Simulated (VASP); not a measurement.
# Na (P6_3/mmc) in VASP: further runs

Runs on Na. Level: PBE. Tasks: single point.

All numbers are computed with VASP 6.6.1; they aren't measurements. Logs are shortened: lines on timing, memory, paths and dates and some standing lists are left out, and cuts for length are marked.

## (1) The cell of the first run

The structure is hexagonal, space group P6_3/mmc (No. 194). Conventional cell: a = 3.754 Å, b = 3.754 Å, c = 6.133 Å, α = 90.00°, β = 90.00°, γ = 120.00°. Na (site symmetry -6m2) has 12 Na at 3.75 to 3.76 Å within 4.9 Å.

This isn't the form of Na at room conditions, which is bcc.

## (2) Single point, PBE (37.44 Å³/atom)

The input, INCAR:

```
SYSTEM = Na
ALGO = Normal
EDIFF = 1E-6
ENCUT = 520
GGA = PE
ISIF = 2
ISMEAR = -1
LASPH = .True.
LCHARG = .True.
LELF = .True.
LREAL = .False.
LVHAR = .True.
LWAVE = .False.
NBANDS = 14
NELM = 60
PREC = Accurate
SIGMA = 0.05
```

The input, KPOINTS:

```
k-points
0
Gamma
  13 13 7
  0 0 0
```

The input, POSCAR:

```
Na
1.0
    3.7544022380      0.0000000000      0.0000000000
   -1.8772011190      3.2514077141      0.0000000000
    0.0000000000      0.0000000000      6.1334179065
Na
2
Direct
    0.3333333333      0.6666666667      0.2500000000
    0.6666666667      0.3333333333      0.7500000000
```

Potentials or basis: VASP PAW PBE potentials, release 64 (Na_pv).

Started as:

```bash
cat potpaw_PBE.64/Na_pv/POTCAR > POTCAR
mpirun -np 1 vasp_std > vasp.out
```

OUTCAR:

```text
SYSTEM = Na
   EDIFF = 1E-6
   ENCUT = 520
   GGA = PE
   ISIF = 2
   ISMEAR = -1
   LASPH = .True.
   LREAL = .False.
   NELM = 60
   PREC = Accurate

 ion  position               nearest neighbor table
   1  0.333  0.667  0.250-
   2  0.667  0.333  0.750-

  LATTYP: Found a hexagonal cell.
 ALAT       =     3.7544022380
 C/A-ratio  =     1.6336603053

  Lattice vectors:

 A1 = (   3.7544022380,   0.0000000000,   0.0000000000)
 A2 = (  -1.8772011190,   3.2514077141,   0.0000000000)
 A3 = (   0.0000000000,   0.0000000000,   6.1334179065)

Analysis of symmetry for initial positions (statically):
=====================================================================
 Subroutine PRICEL returns:
 Original cell was already a primitive cell.

 Routine SETGRP: Setting up the symmetry group for a
 hexagonal supercell.

 Subroutine GETGRP returns: Found 24 space group operations
 (whereof 12 operations were pure point group operations)
 out of a pool of 24 trial point group operations.

The static configuration has the point symmetry D_3d.
 The point group associated with its full space group is D_6h.

Analysis of symmetry for dynamics (positions and initial velocities):
=====================================================================
 Subroutine PRICEL returns:
 Original cell was already a primitive cell.

 Routine SETGRP: Setting up the symmetry group for a
 hexagonal supercell.

 Subroutine GETGRP returns: Found 24 space group operations
 (whereof 12 operations were pure point group operations)
 out of a pool of 24 trial point group operations.

The dynamic configuration has the point symmetry D_3d.
 The point group associated with its full space group is D_6h.

 Subroutine INISYM returns: Found 24 space group operations
 (whereof 12 operations are pure point group operations),
 and found     1 'primitive' translations

----------------------------------------------------------------------------------------

                                     Primitive cell

  volume of cell :      74.8712

  direct lattice vectors                    reciprocal lattice vectors
     3.754402238  0.000000000  0.000000000     0.266353986  0.153779545  0.000000000
    -1.877201119  3.251407714  0.000000000     0.000000000  0.307559091  0.000000000
     0.000000000  0.000000000  6.133417907     0.000000000  0.000000000  0.163041230

  length of vectors
     3.754402238  3.754402238  6.133417907     0.307559091  0.307559091  0.163041230

  position of ions in fractional coordinates (direct lattice)
     0.333333333  0.666666667  0.250000000
     0.666666667  0.333333333  0.750000000

  ion indices of the primitive-cell ions
   primitive index   ion index
                 1           1
                 2           2

----------------------------------------------------------------------------------------

 KPOINTS: k-points

Automatic generation of k-mesh.
 Grid dimensions read from file:
 generate k-points for:   13   13    7

 Generating k-lattice:

  Cartesian coordinates                     Fractional coordinates (reciprocal lattice)
     0.020488768  0.011829196  0.000000000     0.076923077  0.000000000  0.000000000
     0.000000000  0.023658392  0.000000000     0.000000000  0.076923077  0.000000000
     0.000000000  0.000000000  0.023291604     0.000000000  0.000000000  0.142857143

  Length of vectors
     0.023658392  0.023658392  0.023291604

  Shift w.r.t. Gamma in fractional coordinates (k-lattice)
     0.000000000  0.000000000  0.000000000

 Subroutine IBZKPT returns following result:
 ===========================================

 Found     84 irreducible k-points:

 Following reciprocal coordinates:
            Coordinates               Weight
  0.000000  0.000000  0.000000      1.000000
  0.076923 -0.000000  0.000000      6.000000
  0.153846  0.000000  0.000000      6.000000
  0.230769 -0.000000  0.000000      6.000000
  0.307692  0.000000  0.000000      6.000000
  0.384615 -0.000000  0.000000      6.000000
[... 16 lines left out ...]
  0.076923 -0.000000  0.142857     12.000000
  0.153846  0.000000  0.142857     12.000000
 [... further k-points ...]
   k-points           NKPTS =     84   k-points in BZ     NKDIM =     84   number of bands    NBANDS=     14
   number of dos      NEDOS =    301   number of ions     NIONS =      2
   total plane-waves  NPLWV =  37632
   dimension x,y,z NGX =    28 NGY =   28 NGZ =   48
   dimension x,y,z NGXF=    56 NGYF=   56 NGZF=   96
   ions per type =               2
   NGX,Y,Z   is equivalent  to a cutoff of  12.40, 12.40, 13.01 a.u.
   NGXF,Y,Z  is equivalent  to a cutoff of  24.80, 24.80, 26.02 a.u.
 SYSTEM =  Na
   PREC   = accura    normal or accurate (medium, high low for compatibility)
   ISTART =      0    job   : 0-new  1-cont  2-samecut
   ICHARG =      2    charge: 1-file 2-atom 10-const
   ISPIN  =      1    spin polarized calculation?
   LNONCOLLINEAR =      F non collinear calculations
   LSORBIT =      F    spin-orbit coupling
   LASPH  =      T    aspherical Exc in radial PAW
   ENCUT  =  520.0 eV  38.22 Ry    6.18 a.u.   6.98  6.98 11.40*2*pi/ulx,y,z
   NELM   =     60;   NELMIN=  2; NELMDL= -5     # of ELM steps
   EDIFF  = 0.1E-05   stopping-criterion for ELM
   LREAL  =      F    real-space projection
   EDIFFG = 0.1E-04   stopping-criterion for IOM
   NSW    =      0    number of steps for IOM
   IBRION =     -1    ionic relax: 0-MD 1-quasi-New 2-CG
   NFREE  =      0    steps in history (QN), initial steepest desc. (CG)
   ISIF   =      2    stress and relaxation
   ISYM   =      2    0-nonsym 1-usesym 2-fastsym
   POTIM  = 0.5000    time-step for ionic-motion
   TEBEG  =    0.0;   TEEND  =   0.0 temperature during run
   PSTRESS=    0.0 pullay stress
   NELECT =      14.0000    total number of electrons
   NUPDOWN=      -1.0000    fix difference up-down
   EMIN   =  10.00;   EMAX   =-10.00  energy-range for DOS
   EFERMI =   0.00;   METHOD = LEGACY
   ISMEAR =    -1;   SIGMA  =   0.05  broadening in eV -4-tet -1-fermi 0-gaus
   EFERMI_NEDOS =   21; number of points for ismear=-14 and -15
   IALGO  =     38    algorithm
   IMIX   =      4    mixing-type and parameters
     AMIX     =   0.40;   BMIX     =  1.00
     AMIX_MAG =   1.60;   BMIX_MAG =  1.00
  volume/ion in A,a.u.               =      37.44       252.63
  Fermi-wavevector in a.u.,A,eV,Ry     =   0.936151  1.769069 11.923856  0.876379
  Thomas-Fermi vector in A             =   2.063131
   LORBIT       =      0    0 simple, 1 ext, 2 COOP (PROOUT), +10 PAW based schemes
   GGA     = PE    functional components
   LHFCALC =     F    Hartree Fock is set to
   AEXX    =    0.0000 exact exchange contribution
   IVDW    =     0    specifies the selected vdW correction
   LEPSILON=     F    determine dielectric tensor
   LRPA    =     F    only Hartree local field effects (RPA)
 non-spin polarized calculation
  energy-cutoff  :      520.00
  volume of cell :       74.87
 maximum number of plane-waves:      2033
 NGX is ok and might be reduce to    28

 number of electron      14.0000007 magnetization

 Free energy of the ion-electron system (eV)
  ---------------------------------------------------
  ext. energy  EPLUGINS =         0.00000000
  ---------------------------------------------------
  free energy    TOTEN  =        -2.62557307 eV

  energy without entropy =       -2.61776560  energy(sigma->0) =       -2.62166934

 E-fermi :   0.2948     XC(G=0):  -6.4762

 val. band max:        0.2483383564   @ k =   0.3077   0.2308   0.1429
 cond. band min:       0.3211955484   @ k =   0.1538   0.0000   0.1429
 fundamental gap:      0.0728571920
 Fermi energy:         0.2948080145

 k-point     1 :       0.0000    0.0000    0.0000
  band No.  band energies     occupation
      1     -24.6371      2.00000
      2     -24.6086      2.00000
      3     -24.6086      2.00000
      4     -24.6039      2.00000
      5     -24.6039      2.00000
      6     -24.6034      2.00000
      7      -2.9580      2.00000
      8       0.8528      0.00003
      9       1.2481      0.00000
     10      10.2292      0.00000
     11      10.2292      0.00000
     12      10.5816      0.00000
     13      10.5816      0.00000
     14      10.7230      0.00000

 k-point     2 :       0.0769   -0.0000    0.0000
  band No.  band energies     occupation
      1     -24.6364      2.00000
      2     -24.6100      2.00000
      3     -24.6090      2.00000
      4     -24.6054      2.00000
      5     -24.6041      2.00000
      6     -24.6036      2.00000
      7      -2.8709      2.00000
      8       0.9301      0.00001
      9       1.3331      0.00000
     10       8.7102      0.00000
     11       9.5412      0.00000
     12       9.9776      0.00000
     13      11.3661      0.00000
     14      11.4762      0.00000

 k-point     3 :       0.1538    0.0000    0.0000
  band No.  band energies     occupation
      1     -24.6346      2.00000
      2     -24.6140      2.00000
      3     -24.6103      2.00000
      4     -24.6095      2.00000
      5     -24.6048      2.00000
      6     -24.6044      2.00000
      7      -2.6106      2.00000
      8       1.1623      0.00000
      9       1.5849      0.00000
     10       6.9744      0.00000
     11       8.8364      0.00000
     12       9.0733      0.00000
     13      10.3485      0.00000
     14      11.2277      0.00000
[... 324 lines left out ...]
 k-point    23 :       0.0769   -0.0000    0.1429
  band No.  band energies     occupation
      1     -24.6349      2.00000
      2     -24.6097      2.00000
      3     -24.6088      2.00000
      4     -24.6064      2.00000
      5     -24.6044      2.00000
      6     -24.6044      2.00000
      7      -2.7867      2.00000
      8       0.0760      1.97516
      9       2.3298      0.00000
     10       8.7663      0.00000
     11       9.6082      0.00000
     12       9.9048      0.00000
     13      10.2843      0.00000
     14      11.3271      0.00000

 k-point    24 :       0.1538    0.0000    0.1429
  band No.  band energies     occupation
      1     -24.6333      2.00000
      2     -24.6137      2.00000
      3     -24.6105      2.00000
      4     -24.6100      2.00000
      5     -24.6051      2.00000
      6     -24.6051      2.00000
      7      -2.5268      2.00000
      8       0.3212      0.74208
      9       2.5667      0.00000
     10       7.0460      0.00000
     11       8.9053      0.00000
     12       8.9838      0.00000
     13       9.7964      0.00000
     14      10.7903      0.00000

 [... further k-points ...]

------------------------ aborting loop because EDIFF is reached ----------------------------------------

  FORCE on cell =-STRESS in cart. coord.  units (eV):
  Direction    XX          YY          ZZ          XY          YZ          ZX
  --------------------------------------------------------------------------------------
  -------------------------------------------------------------------------------------
  Total       -0.0509383     -0.0509383      0.0070166      0.0000000     -0.0000000      0.0000000
  in kB       -1.0900342     -1.0900342      0.1501492      0.0000000     -0.0000000      0.0000000
  external PRESSURE =      -0.6766397 kB  Pullay stress =       0.0000000 kB

 VOLUME and BASIS-vectors are now :
 -----------------------------------------------------------------------------
  energy-cutoff  :      520.00
  volume of cell :       74.87
      direct lattice vectors                 reciprocal lattice vectors
     3.754402238  0.000000000  0.000000000     0.266353986  0.153779545  0.000000000
    -1.877201119  3.251407714  0.000000000     0.000000000  0.307559091  0.000000000
     0.000000000  0.000000000  6.133417907     0.000000000  0.000000000  0.163041230

 POSITION                                       TOTAL-FORCE (eV/Angst)
 -----------------------------------------------------------------------------------
     -0.00000      2.16761      1.53335        -0.000000      0.000000      0.000000
      1.87720      1.08380      4.60006         0.000000     -0.000000      0.000000
 -----------------------------------------------------------------------------------
    total drift:                                0.000000     -0.000000      0.000000

  FREE ENERGIE OF THE ION-ELECTRON SYSTEM (eV)
  ---------------------------------------------------
  free  energy   TOTEN  =        -2.6255730689 eV

  energy  without entropy=       -2.6177656048  energy(sigma->0) =       -2.62166934
```

Run time: 56 s. Hardware: 1 thread of Oxide Virtual Turin-like, shared host; peak memory 0.18 GiB.

What came out:

```yaml
Free_energy: -2.6256 eV
Pressure: -0.1 GPa
Band_gap_on_the_k_mesh: zero (bands 7 and 8 overlap by 3.35 eV)
```

## (3) Single point, PBE (38.19 Å³/atom)

This run uses another cell than the first one, of 38.19 Å³/atom.

The input, INCAR:

```
  ALGO = Normal
  EDIFF = 1E-6
  ENCUT = 520
  GGA = PE
  ISIF = 2
  ISMEAR = -1
  LASPH = T
  LCHARG = F
  LREAL = F
  LWAVE = F
  NBANDS = 14
  NELM = 80
  PREC = Accurate
  SIGMA = 0.05
```

The input, KPOINTS:

```
k-points
0
Gamma
  13 13 7
```

The input, POSCAR:

```
Na
1.0
    3.7795160430      0.0000000000      0.0000000000
   -1.8897580215      3.2731569073      0.0000000000
    0.0000000000      0.0000000000      6.1744453329
Na
2
Direct
    0.3333333333      0.6666666667      0.2500000000
    0.6666666667      0.3333333333      0.7500000000
```

Potentials or basis: VASP PAW PBE potentials, release 64 (Na_pv).

Started as:

```bash
cat potpaw_PBE.64/Na_pv/POTCAR > POTCAR
mpirun -np 1 vasp_std > vasp.out
```

Wall time 45 s (1 thread of Oxide Virtual Turin-like, shared host); peak memory 0.18 GiB.

The run converged. Its results:

* Free energy: -2.6242 eV
* Pressure: -0.2 GPa
* Band gap on the k mesh: zero (bands 7 and 8 overlap by 3.32 eV)

Stress tensor (GPa, compression positive):
```
-0.26  0.00  0.00
 0.00 -0.26  0.00
 0.00  0.00 -0.14
```

Levels at points of the mesh, in eV from the Fermi level:
| k point | band 4 | band 5 | band 6 | band 7 | band 8 | band 9 | band 10 | band 11 |
| --- | --- | --- | --- | --- | --- | --- | --- | --- |
| (0.00, 0.00, 0.00) | -24.91 | -24.91 | -24.91 | -3.21 | 0.56 | 0.93 | 9.82 | 9.82 |

## (4) Single point, PBE (38.57 Å³/atom)

This run uses another cell than the first one, of 38.57 Å³/atom.

The input, INCAR:

```
PREC = Accurate
ENCUT = 520
EDIFF = 1E-6
ISMEAR = -1
SIGMA = 0.05
LREAL = False
LASPH = True
NELM = 100
ALGO = Normal
ISIF = 2
LWAVE = False
LCHARG = False
GGA = PE
NBANDS = 14
```

The input, KPOINTS:

```
regular mesh
0
Gamma
  13 13 7
```

The input, POSCAR:

```
Na
1.0
    3.7919487511      0.0000000000      0.0000000000
   -1.8959743756      3.2839239483      0.0000000000
    0.0000000000      0.0000000000      6.1947561546
Na
2
Direct
    0.3333333333      0.6666666667      0.2500000000
    0.6666666667      0.3333333333      0.7500000000
```

Started as:

```bash
cat potpaw_PBE.64/Na_pv/POTCAR > POTCAR
mpirun -np 1 vasp_std > vasp.out
```

Run time: 46 s. Hardware: 1 thread of Oxide Virtual Turin-like, shared host; peak memory 0.18 GiB.

The run converged. Its results:

| Quantity | Value |
| --- | --- |
| Free energy | -2.6231 eV |
| Pressure | -0.3 GPa |
| Band gap on the k mesh | zero (bands 7 and 8 overlap by 3.30 eV) |

Stress tensor (GPa, compression positive):
```
-0.32  0.00  0.00
 0.00 -0.32  0.00
 0.00  0.00 -0.21
```

Levels at points of the mesh, in eV from the Fermi level:
| k point | band 5 | band 6 | band 7 | band 8 | band 9 | band 10 |
| --- | --- | --- | --- | --- | --- | --- |
| (0.00, 0.00, 0.00) | -24.92 | -24.92 | -3.19 | 0.56 | 0.92 | 9.77 |

## (5) The runs side by side

| cell | gap on the mesh (eV) | pressure (GPa) |
| --- | --- | --- |
| a = 3.754, b = 3.754, c = 6.133 Å, angles 90.0, 90.0, 120.0°, 2 atoms | none | -0.1 |
| a = 3.780, b = 3.780, c = 6.174 Å, angles 90.0, 90.0, 120.0°, 2 atoms | none | -0.2 |
| a = 3.792, b = 3.792, c = 6.195 Å, angles 90.0, 90.0, 120.0°, 2 atoms | none | -0.3 |

Alike in all rows: task single point; level PBE; potentials or basis VASP PAW PBE potentials, release 64 (Na_pv); no spin polarisation; k mesh 13 × 13 × 7; cutoff (eV) 520; smearing fermi-dirac 0.05 eV.

Total energies depend on the potentials used, so only differences within one code and one set of settings carry meaning.

The gap in the log of VASP goes by the Fermi energy; the results here count the filled bands.